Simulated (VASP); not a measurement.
# Si62C (a cell with a defect) in VASP: a series of runs, part 2 of 2

VASP 6.6.1. The steps go on from the part before.

**3. Single point, PBEsol, collinear spin, zero start**

INCAR

```
SYSTEM = Si62C
ALGO = Normal
EDIFF = 1E-6
ENCUT = 520
GGA = PS
ISIF = 2
ISMEAR = -1
ISPIN = 2
LASPH = .TRUE.
LCHARG = .FALSE.
LORBIT = 11
LREAL = Auto
LWAVE = .FALSE.
MAGMOM = 0 0 0 0 0 0 0 0 0 0 0 0 0 0 0 0 0 0 0 0 0 0 0 0 0 0 0 0 0 0 0 0 0 0 0 0 0 0 0 0 0 0 0 0 0 0 0 0 0 0 0 0 0 0 0 0 0 0 0 0 0 0 0
NBANDS = 167
NELECT = 253.0
NELM = 150
PREC = Accurate
SIGMA = 0.05
```

KPOINTS

```
k-points
0
G
  1 1 1
  0 0 0
```

POSCAR

```
Si62C
1.0
   10.8600000000      0.0000000000      0.0000000000
    0.0000000000     10.8600000000      0.0000000000
    0.0000000000      0.0000000000     10.8600000000
Si C
62 1
Direct
    0.4982645488     -0.0013547882     -0.0015732965
    0.6275810313      0.1193107735      0.1244369245
    0.7666001842      0.2309623389     -0.0027816759
    0.8738478821      0.3682491713      0.1252137201
    0.7446558932     -0.0064863720      0.2567133517
    0.8736720074      0.1215472376      0.3740500000
    0.1130547882      0.1044944751      0.0843951197
    0.2502289134      0.2543541436      0.0034574586
    0.3746637201      0.3778877532      0.1311889503
    0.5062638122      0.4931989871      0.0025344383
    0.6279679558      0.6253355433      0.1238482505
    0.7565314917      0.7581283610      0.0071805709
    0.8813058011      0.8911908840      0.1250802026
    0.2392759669     -0.0045386740      0.2352661142
    0.3728834254      0.1145813996      0.3660011050
    0.5005965930      0.2461213628      0.2478074586
    0.6226293738      0.3725423573      0.3746487109
    0.7496523020      0.4969395948      0.2499029466
    0.8760301105      0.6238566298      0.3732436464
    0.4862612339     -0.0077261510      0.5109298343
    0.6282057090      0.1176313076      0.6239465930
    0.7495130755      0.2496459484      0.4990965009
    0.8660239411      0.3843104972      0.6228115101
    0.7597899632     -0.0021939227      0.7544841621
    0.9114167587      0.1120267035      0.8731219153
   -0.0019600368      0.4960627993      0.0020011971
    0.1211376611      0.6242876611      0.1252301105
    0.2397639042      0.7396664825     -0.0139642726
    0.3656053407      0.8691353591      0.1129438306
    0.0006967772      0.2313906998      0.2340140884
    0.1219963168      0.3638956722      0.3676718232
    0.2479158379      0.5019826888      0.2547203499
    0.3725000921      0.6282813076      0.3799283610
    0.4959483425      0.7468198895      0.2468853591
    0.6174104972      0.8707646409      0.3837892265
    0.0010363720     -0.0003410681      0.5007797422
    0.1209955801      0.1341231123      0.6216298343
    0.2552686004      0.2449852670      0.4925812155
    0.3779605893      0.3707316759      0.6210421731
    0.5012010129      0.5013111418      0.5001055249
    0.6213042357      0.6296362799      0.6283565378
    0.7552300184      0.7473848066      0.5053870166
    0.8882565378      0.8709324125      0.6354314917
    0.1965465930      0.0334741252      0.7988105893
    0.3741825046      0.1314664825      0.8790108656
    0.5040374770      0.2455421731      0.7464641805
    0.6338173112      0.3637279006      0.8772926335
    0.7471234807      0.5067100368      0.7551666667
    0.8788849908      0.6300883978      0.8806023020
   -0.0046837937      0.7537168508      0.2467911602
    0.1236474217      0.8726279006      0.3742778085
   -0.0002481584      0.4973116943      0.4963392265
    0.1251228361      0.6228656538      0.6272895028
    0.2496819521      0.7554525783      0.5080831492
    0.3474634438      0.8876447514      0.6525595764
   -0.0037467772      0.2607720074      0.7411774401
    0.1248222836      0.3744259669      0.8734795580
    0.2529654696      0.4951320442      0.7468126151
    0.3782985267      0.6173472376      0.8741465930
    0.4929971455      0.7560537753      0.7514325046
    0.6271255985      0.8740245856      0.8765162063
    0.0206129834      0.7508807551      0.7683166667
    0.0715034070      0.0627753223     -0.0802623389
```

Potentials or basis: VASP PAW PBE potentials, release 64 (Si, C).

On the command line:

```bash
$ cat potpaw_PBE.64/Si/POTCAR potpaw_PBE.64/C/POTCAR > POTCAR
$ mpirun -np 1 vasp_gam > vasp.out
```

It took 13 min on 1 thread of Intel Xeon Platinum 8259CL at 2.50GHz (Skylake/Cascade Lake), shared host; peak memory 1.5 GiB.

It converged, with:

* Free energy: -348.0235 eV
* Largest force: 0.265 eV/Å
* Net moment: 0.00 μB per cell
* Valence electrons inside the program's atomic spheres: Si 1.69, 1.66, 1.70, 1.61, 1.68, 1.67, 1.65, 1.71, 1.63, 1.62, 1.60 (each value once); C 2.35

Forces in eV/Å, atoms in the order of the input:
```
Si   0.006  0.002 -0.003
Si  -0.005 -0.005  0.010
Si  -0.024  0.013  0.011
Si  -0.008  0.011  0.005
Si   0.001 -0.019 -0.009
Si  -0.002 -0.015 -0.006
Si   0.081  0.108  0.048
Si   0.052  0.066  0.010
Si   0.030  0.034  0.012
Si   0.003  0.014 -0.007
Si   0.003  0.000 -0.013
Si  -0.007 -0.013 -0.001
Si  -0.005  0.002 -0.041
Si   0.016  0.009  0.012
Si   0.011 -0.008  0.012
Si   0.002 -0.003  0.007
Si   0.005 -0.005  0.005
Si  -0.003  0.002  0.003
Si   0.003  0.006 -0.010
Si   0.004 -0.012  0.007
Si   0.026 -0.028  0.005
Si   0.006 -0.016 -0.002
Si  -0.005 -0.009 -0.006
Si   0.023 -0.007  0.029
Si  -0.036  0.044  0.052
Si  -0.007 -0.012 -0.002
Si  -0.014 -0.003  0.003
Si   0.000  0.002  0.004
Si   0.006  0.005 -0.005
Si  -0.012 -0.003 -0.003
Si  -0.001 -0.024 -0.007
Si  -0.001  0.007  0.006
Si   0.000  0.005  0.001
Si  -0.004 -0.008 -0.013
Si  -0.004 -0.001 -0.007
Si   0.002 -0.008 -0.004
Si  -0.014 -0.009  0.016
Si  -0.007 -0.020  0.014
Si   0.005 -0.019 -0.002
Si  -0.005 -0.005 -0.005
Si  -0.010 -0.004 -0.009
Si  -0.006 -0.002 -0.006
Si   0.001 -0.013 -0.012
Si  -0.026  0.039  0.067
Si   0.019  0.011  0.008
Si   0.006 -0.028 -0.014
Si  -0.019 -0.010 -0.008
Si  -0.024 -0.024 -0.015
Si  -0.042 -0.049 -0.007
Si  -0.015  0.009 -0.017
Si  -0.002 -0.002 -0.010
Si  -0.007 -0.030 -0.036
Si   0.020 -0.063 -0.064
Si   0.007  0.014 -0.004
Si  -0.013  0.023  0.015
Si  -0.011  0.006  0.010
Si   0.005  0.002 -0.003
Si   0.013 -0.018 -0.013
Si  -0.001  0.004 -0.011
Si  -0.006  0.008 -0.015
Si   0.000 -0.010 -0.003
Si  -0.038 -0.167 -0.114
C    0.028  0.226  0.135
```

Levels at points of the mesh, in eV from the Fermi level:
Spin up:
```tsv
k point	band 125	band 126	band 127	band 128	band 129	band 130
(0.00, 0.00, 0.00)	-0.43	-0.13	-0.01	0.22	0.44	0.54
```
Spin down:
| k point | band 123 | band 124 | band 125 | band 126 | band 127 | band 128 | band 129 | band 130 | band 131 | band 132 |
| --- | --- | --- | --- | --- | --- | --- | --- | --- | --- | --- |
| (0.00, 0.00, 0.00) | -0.78 | -0.50 | -0.43 | -0.13 | -0.01 | 0.22 | 0.44 | 0.54 | 0.57 | 0.60 |

Caveat: the k points lie up to 0.58 Å⁻¹ apart; the cell carries a net charge on a neutralising background, which shifts energy and pressure; the cell is charged against a uniform background, so pressure and absolute levels hang on convention; no moment was typed at the start, so none could form; the PAW data sets were made with another functional, which shifts forces and pressure a little.
